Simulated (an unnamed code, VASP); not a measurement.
## BN in VASP and in the unnamed code

The input POSCAR:

```
BN
1.0
    2.5545800960      0.0000000000      0.0000000000
   -1.2772900480      2.2123312591      0.0000000000
    0.0000000000      0.0000000000      4.2245145352
B N
2 2
Direct
    0.6666666667      0.3333333333      0.9998058547
    0.3333333333      0.6666666667      0.4998058547
    0.5785895692      0.3333333333      0.7317152606
    0.3333333333      0.6666666667      0.1251941453
```

The input INCAR.step1:

```
PREC = Accurate
ENCUT = 660
ISMEAR = 0
SIGMA = 0.05
LREAL = F
LASPH = T
NELM = 120
NBANDS = 16
GGA = PE
ALGO = Normal
EDIFF = 1E-5
LWAVE = T
LCHARG = F
GGA_COMPAT = F
```

Contents of INCAR.step2:

```
PREC = Accurate
ENCUT = 660
EDIFF = 1E-6
ISMEAR = 0
SIGMA = 0.05
LREAL = F
LASPH = T
NELM = 120
ALGO = Normal
ISIF = 2
LWAVE = F
LCHARG = F
METAGGA = R2SCAN
LMIXTAU = T
NBANDS = 16
ISTART = 1
GGA_COMPAT = F
```

File KPOINTS:

```
Automatic mesh
0
Gamma
  12 12 6
```

Input for the unnamed code:

```yaml
crystal:
  lattice:
    - [2.554580096, 0.0, 0.0]
    - [-1.277290048, 2.2123312591, 0.0]
    - [0.0, 0.0, 4.2245145352]
  atoms:
    - { symbol: B, position: [0.6666666667, 0.3333333333, 0.9998058547] }
    - { symbol: B, position: [0.3333333333, 0.6666666667, 0.4998058547] }
    - { symbol: "N", position: [0.5785895692, 0.3333333333, 0.7317152606] }
    - { symbol: "N", position: [0.3333333333, 0.6666666667, 0.1251941453] }
basis:
  precision: f64
kpoints:
  mp_grid: { grid: [12, 12, 6] }
hamiltonian:
  xc: r2scan
scf:
  occupations: { method: gaussian, width: 0.05 }
  eigensolver: { kind: davidson }
output:
  forces: true
  eigenvalues: true
  stress: true
```

Alike in both runs: task single point; functional r2SCAN; k mesh 12 × 12 × 6; occupations gaussian, width 0.05 eV; no spin polarisation.

```csv
,VASP,unnamed code
version,VASP 6.6.1,unnamed code
potentials or method,"VASP PAW PBE potentials, release 64 (B, N)","scalar-relativistic, plane waves, PAW"
plane-wave cutoff (eV),660,500
valence electrons in the cell,16,16
```

```tsv
	VASP	unnamed code	unnamed code less VASP
gap on the k mesh at the Fermi level (eV)	1.26	1.27	+0.007
rms of the force components (eV/Å)	11.203	11.135	-0.0681
```

VASP's potentials were made for PBE, not for r2SCAN. Atom by atom the forces differ by 0.071 eV/Å (rms over components).

How long it took:

- unnamed code: 24 s of wall time on 2 threads of an Intel Xeon Platinum 8259CL (Skylake/Cascade Lake), started by `dft run input.yaml --threads 2 --pin off --max-ram 5120MiB --backend cpu --events-out ev --progress --plain --runs-dir out`.

Each run was timed once on a shared host, so it is rough. A time includes anything else that the run computed. The unnamed code was a development build. These times show the scale of the cost.
